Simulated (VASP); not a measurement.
# Ti3O4 (P6mm) in VASP: single point with PBE

Aim: the single point of Ti3O4 with PBE.

Program: VASP 6.6.1. These are calculated values, not measurements. Logs are shortened: lines on timing, memory, paths and dates and some standing lists are left out, and cuts for length are marked.

### 1 The cell of the first run

Symmetry: P6mm, No. 183, hexagonal system. The conventional cell has a = 4.078 Å, b = 4.078 Å, c = 5.763 Å, α = 90.00°, β = 90.00°, γ = 120.00°. Ti (site symmetry 2mm) has 4 Ti at 2.04 Å and 1 O at 2.13 Å within 2.7 Å. O (site symmetry 2mm) has 6 O at 2.04 to 2.31 Å and 1 Ti at 2.13 Å within 2.7 Å. Within 3.0 Å of O (site symmetry 6mm) lie 6 O at 2.31 Å.

The cell was built from a structure type or drawn by symmetry, and may not be a known phase.

### 2 Single point, PBE, collinear spin

INCAR reads:

```
PREC     = Accurate       # precision mode
ENCUT    = 600            # plane-wave cutoff, eV
EDIFF    = 1E-6           # SCF threshold, eV
ISMEAR   = 0              # smearing method
SIGMA    = 0.1            # smearing width, eV
LREAL    = F              # projectors in reciprocal space
LASPH    = T              # aspherical terms in the spheres
NELM     = 200            # most SCF steps
ALGO     = Normal         # electronic algorithm
ISIF     = 2              # what is computed and relaxed
LWAVE    = F              # write WAVECAR
LCHARG   = F              # write CHGCAR
ISPIN    = 2              # spin polarisation
MAGMOM   = 1 1 1 0 0 0 0  # initial moments
LORBIT   = 11             # projections on sites
LMAXMIX  = 4              # l up to which the mixer works
GGA      = PE             # functional
NBANDS   = 43             # bands
GGA_COMPAT= F
```

KPOINTS reads:

```
regular mesh
0
Gamma
  6 6 4
```

POSCAR reads:

```
Ti3O4
1.0
    4.0781523400      0.0000000000      0.0000000000
   -2.0390761700      3.5317835200      0.0000000000
    0.0000000000      0.0000000000      5.7632371100
Ti O
3 4
Direct
    0.5000000000      0.0000000000      0.8932012300
    0.0000000000      0.5000000000      0.8932012300
    0.5000000000      0.5000000000      0.8932012300
    0.5000000000      0.0000000000      0.5239121200
    0.0000000000      0.5000000000      0.5239121200
    0.5000000000      0.5000000000      0.5239121200
    0.0000000000      0.0000000000      0.3368978500
```

Potentials or basis: VASP PAW PBE potentials, release 64 (Ti_sv, O).

On the command line:

```
$ cat potpaw_PBE.64/Ti_sv/POTCAR potpaw_PBE.64/O/POTCAR > POTCAR
$ mpirun -np 1 vasp_std > vasp.out
```

OUTCAR:

```text
PREC = Accurate
   ENCUT = 600
   EDIFF = 1E-6
   ISMEAR = 0
   LREAL = F
   LASPH = T
   NELM = 200
   ISIF = 2
   ISPIN = 2
   LORBIT = 11
   GGA = PE

 ion  position               nearest neighbor table
   1  0.500  0.000  0.893-   2 2.04   3 2.04   3 2.04   2 2.04   4 2.13
   2  0.000  0.500  0.893-   1 2.04   1 2.04   3 2.04   3 2.04   5 2.13
   3  0.500  0.500  0.893-   1 2.04   1 2.04   2 2.04   2 2.04   6 2.13
   4  0.500  0.000  0.524-   1 2.13
   5  0.000  0.500  0.524-   2 2.13
   6  0.500  0.500  0.524-   3 2.13
   7  0.000  0.000  0.337-

  LATTYP: Found a hexagonal cell.
 ALAT       =     4.0781523400
 C/A-ratio  =     1.4131980930

  Lattice vectors:

 A1 = (   4.0781523400,   0.0000000000,   0.0000000000)
 A2 = (  -2.0390761700,   3.5317835200,   0.0000000000)
 A3 = (   0.0000000000,   0.0000000000,   5.7632371100)

Analysis of symmetry for initial positions (statically):
=====================================================================
 Subroutine PRICEL returns:
 Original cell was already a primitive cell.

 Routine SETGRP: Setting up the symmetry group for a
 hexagonal supercell.

 Subroutine GETGRP returns: Found 12 space group operations
 (whereof 12 operations were pure point group operations)
 out of a pool of 24 trial point group operations.

The static configuration has the point symmetry C_6v.

Analysis of symmetry for dynamics (positions and initial velocities):
=====================================================================
 Subroutine PRICEL returns:
 Original cell was already a primitive cell.

 Routine SETGRP: Setting up the symmetry group for a
 hexagonal supercell.

 Subroutine GETGRP returns: Found 12 space group operations
 (whereof 12 operations were pure point group operations)
 out of a pool of 24 trial point group operations.

The dynamic configuration has the point symmetry C_6v.

Analysis of structural, dynamic, and magnetic symmetry:
=====================================================================
 Subroutine PRICEL returns:
 Original cell was already a primitive cell.

 Routine SETGRP: Setting up the symmetry group for a
 hexagonal supercell.

 Subroutine GETGRP returns: Found 12 space group operations
 (whereof 12 operations were pure point group operations)
 out of a pool of 24 trial point group operations.

The overall configuration has the point symmetry C_6v.

 Subroutine INISYM returns: Found 12 space group operations
 (whereof 12 operations are pure point group operations),
 and found     1 'primitive' translations

----------------------------------------------------------------------------------------

                                     Primitive cell

  volume of cell :      83.0088

  direct lattice vectors                    reciprocal lattice vectors
     4.078152340  0.000000000  0.000000000     0.245209084  0.141571531  0.000000000
    -2.039076170  3.531783520  0.000000000     0.000000000  0.283143062  0.000000000
     0.000000000  0.000000000  5.763237110     0.000000000  0.000000000  0.173513597

  length of vectors
     4.078152340  4.078152334  5.763237110     0.283143062  0.283143062  0.173513597

  position of ions in fractional coordinates (direct lattice)
     0.500000000  0.000000000  0.893201230
     0.000000000  0.500000000  0.893201230
     0.500000000  0.500000000  0.893201230
     0.500000000  0.000000000  0.523912120
     0.000000000  0.500000000  0.523912120
     0.500000000  0.500000000  0.523912120
     0.000000000  0.000000000  0.336897850

  ion indices of the primitive-cell ions
   primitive index   ion index
                 1           1
                 2           2
                 3           3
                 4           4
                 5           5
                 6           6
[... 31 lines left out ...]
  0.166667  0.000000  0.000000      6.000000
  0.333333  0.000000  0.000000      6.000000
  0.500000  0.000000  0.000000      3.000000
  0.166667  0.166667  0.000000      6.000000
  0.333333  0.166667  0.000000     12.000000
[... 13 lines left out ...]
  0.333333  0.166667  0.500000     12.000000
  0.333333  0.333333  0.500000      2.000000
   k-points           NKPTS =     21   k-points in BZ     NKDIM =     21   number of bands    NBANDS=     43
   number of dos      NEDOS =    301   number of ions     NIONS =      7
   total plane-waves  NPLWV =  62208
   dimension x,y,z NGX =    36 NGY =   36 NGZ =   48
   dimension x,y,z NGXF=    72 NGYF=   72 NGZF=   96
   ions per type =               3   4
   NGX,Y,Z   is equivalent  to a cutoff of  14.68, 14.68, 13.85 a.u.
   NGXF,Y,Z  is equivalent  to a cutoff of  29.35, 29.35, 27.69 a.u.
 SYSTEM =  unknown system
   PREC   = accura    normal or accurate (medium, high low for compatibility)
   ISTART =      0    job   : 0-new  1-cont  2-samecut
   ICHARG =      2    charge: 1-file 2-atom 10-const
   ISPIN  =      2    spin polarized calculation?
   LNONCOLLINEAR =      F non collinear calculations
   LSORBIT =      F    spin-orbit coupling
   LASPH  =      T    aspherical Exc in radial PAW
   ENCUT  =  600.0 eV  44.10 Ry    6.64 a.u.   8.15  8.15 11.51*2*pi/ulx,y,z
   NELM   =    200;   NELMIN=  2; NELMDL= -5     # of ELM steps
   EDIFF  = 0.1E-05   stopping-criterion for ELM
   LREAL  =      F    real-space projection
   EDIFFG = 0.1E-04   stopping-criterion for IOM
   NSW    =      0    number of steps for IOM
   IBRION =     -1    ionic relax: 0-MD 1-quasi-New 2-CG
   NFREE  =      0    steps in history (QN), initial steepest desc. (CG)
   ISIF   =      2    stress and relaxation
   ISYM   =      2    0-nonsym 1-usesym 2-fastsym
   POTIM  = 0.5000    time-step for ionic-motion
   TEBEG  =    0.0;   TEEND  =   0.0 temperature during run
   PSTRESS=    0.0 pullay stress
   NELECT =      60.0000    total number of electrons
   NUPDOWN=      -1.0000    fix difference up-down
   EMIN   =  10.00;   EMAX   =-10.00  energy-range for DOS
   EFERMI =   0.00;   METHOD = LEGACY
   ISMEAR =     0;   SIGMA  =   0.10  broadening in eV -4-tet -1-fermi 0-gaus
   EFERMI_NEDOS =   21; number of points for ismear=-14 and -15
   IALGO  =     38    algorithm
   IMIX   =      4    mixing-type and parameters
     AMIX     =   0.40;   BMIX     =  1.00
     AMIX_MAG =   1.60;   BMIX_MAG =  1.00
  volume/ion in A,a.u.               =      11.86        80.02
  Fermi-wavevector in a.u.,A,eV,Ry     =   1.469210  2.776405 29.369242  2.158578
  Thomas-Fermi vector in A             =   2.584615
   LORBIT       =     11    0 simple, 1 ext, 2 COOP (PROOUT), +10 PAW based schemes
   GGA     = PE    functional components
   LHFCALC =     F    Hartree Fock is set to
   AEXX    =    0.0000 exact exchange contribution
   IVDW    =     0    specifies the selected vdW correction
   LEPSILON=     F    determine dielectric tensor
   LRPA    =     F    only Hartree local field effects (RPA)
 spin polarized calculation
 Gauss-broadening in eV      SIGMA  =   0.10
  energy-cutoff  :      600.00
  volume of cell :       83.01
 maximum number of plane-waves:      2801
 NGX is ok and might be reduce to    36
   NGX = 17   NGY = 17   NGZ = 23

 number of electron      60.0000005 magnetization       0.9412166

 number of electron      60.0000001 magnetization      -0.0011473

 Free energy of the ion-electron system (eV)
  ---------------------------------------------------
  ext. energy  EPLUGINS =         0.00000000
  ---------------------------------------------------
  free energy    TOTEN  =       -29.56337819 eV

  energy without entropy =      -29.52025811  energy(sigma->0) =      -29.54181815

 E-fermi :   5.4666     XC(G=0): -11.1095

 val. band max:        5.4390669808   @ k =   0.3333   0.1667   0.2500
 cond. band min:       5.4874476031   @ k =   0.1667   0.1667   0.5000
 fundamental gap:      0.0483806222
 Fermi energy:         5.4666054492

 spin component 1

 k-point     1 :       0.0000    0.0000    0.0000
  band No.  band energies     occupation
      1     -51.9500      1.00000
      2     -49.9213      1.00000
      3     -49.9213      1.00000
      4     -31.3481      1.00000
      5     -28.8002      1.00000
      6     -28.8002      1.00000
[... 934 lines left out ...]
     41       9.5810      0.00000
     42      10.3832      0.00000
 Fermi energy:         5.4666054492

 spin component 2

 k-point     1 :       0.0000    0.0000    0.0000
  band No.  band energies     occupation
      1     -51.9502      1.00000
      2     -49.9216      1.00000
      3     -49.9216      1.00000
      4     -31.3483      1.00000
      5     -28.8005      1.00000
      6     -28.8005      1.00000
[... 934 lines left out ...]
     41       9.5808      0.00000
     42      10.3829      0.00000
 [bands above 42 left out]

------------------------ aborting loop because EDIFF is reached ----------------------------------------

  FORCE on cell =-STRESS in cart. coord.  units (eV):
  Direction    XX          YY          ZZ          XY          YZ          ZX
  --------------------------------------------------------------------------------------
  -------------------------------------------------------------------------------------
  Total       32.4679161     32.4679160    -18.3995778      0.0000000      0.0000000     -0.0000000
  in kB      626.6730078    626.6730053   -355.1357824      0.0000000      0.0000000     -0.0000000
  external PRESSURE =     299.4034102 kB  Pullay stress =       0.0000000 kB

 VOLUME and BASIS-vectors are now :
 -----------------------------------------------------------------------------
  energy-cutoff  :      600.00
  volume of cell :       83.01
      direct lattice vectors                 reciprocal lattice vectors
     4.078152340  0.000000000  0.000000000     0.245209084  0.141571531  0.000000000
    -2.039076170  3.531783520  0.000000000     0.000000000  0.283143062  0.000000000
     0.000000000  0.000000000  5.763237110     0.000000000  0.000000000  0.173513597

 POSITION                                       TOTAL-FORCE (eV/Angst)
 -----------------------------------------------------------------------------------
      2.03908      0.00000      5.14773        -0.000000     -0.000000     -0.735000
     -1.01954      1.76589      5.14773        -0.000000      0.000000     -0.735000
      1.01954      1.76589      5.14773        -0.000000     -0.000000     -0.735000
      2.03908      0.00000      3.01943        -0.000000     -0.000000      2.115953
     -1.01954      1.76589      3.01943         0.000000      0.000000      2.115953
      1.01954      1.76589      3.01943         0.000000      0.000000      2.115953
      0.00000      0.00000      1.94162         0.000000     -0.000000     -4.142859
 -----------------------------------------------------------------------------------
    total drift:                                0.000000      0.000000      0.000787

  FREE ENERGIE OF THE ION-ELECTRON SYSTEM (eV)
  ---------------------------------------------------
  free  energy   TOTEN  =       -29.5633781894 eV

  energy  without entropy=      -29.5202581068  energy(sigma->0) =      -29.54181815

 total charge

# of ion       s       p       d       tot
------------------------------------------
    1        2.240   6.107   2.892  11.239
    2        2.240   6.107   2.892  11.239
    3        2.240   6.107   2.892  11.239
    4        1.646   3.050   0.000   4.696
    5        1.646   3.050   0.000   4.696
    6        1.646   3.050   0.000   4.696
    7        1.630   3.004   0.000   4.635
--------------------------------------------------
tot         13.286  30.476   8.676  52.438

 magnetization (x)

# of ion       s       p       d       tot
------------------------------------------
    1       -0.000  -0.000  -0.000  -0.000
    2       -0.000  -0.000  -0.000  -0.000
    3       -0.000  -0.000  -0.000  -0.000
    4        0.000   0.000   0.000   0.000
    5        0.000   0.000   0.000   0.000
    6        0.000   0.000   0.000   0.000
    7       -0.000  -0.000   0.000  -0.000
--------------------------------------------------
tot         -0.000  -0.000  -0.001  -0.001
```

Wall time 9.4 min (1 thread of Intel Xeon 8259CL, shared host); peak memory 0.36 GiB.

What came out:

```
Free energy                                           : -29.5634 eV
Pressure                                              : 29.9 GPa
Largest force                                         : 4.143 eV/Å
Band gap on the k mesh                                : zero (filled and empty bands overlap)
Net moment                                            : 0.00 μB per cell
Valence electrons inside the program's atomic spheres : Ti 11.24; O 4.70, 4.63 (each value once)
```

Forces on the atoms (eV/Å):
```
Ti   0.000  0.000 -0.735
Ti   0.000  0.000 -0.735
Ti   0.000  0.000 -0.735
O    0.000  0.000  2.116
O    0.000  0.000  2.116
O    0.000  0.000  2.116
O    0.000  0.000 -4.143
```

Caveat: atoms lie so close that the PAW spheres overlap strongly, which falsifies energies and pressures; the cell stands under pressure; semilocal functionals often make such compounds metallic where correlation or magnetic order opens a gap, which also shifts bond lengths; forces of over 1 eV/Å act on the atoms, so gaps and moduli don't describe the material at rest.
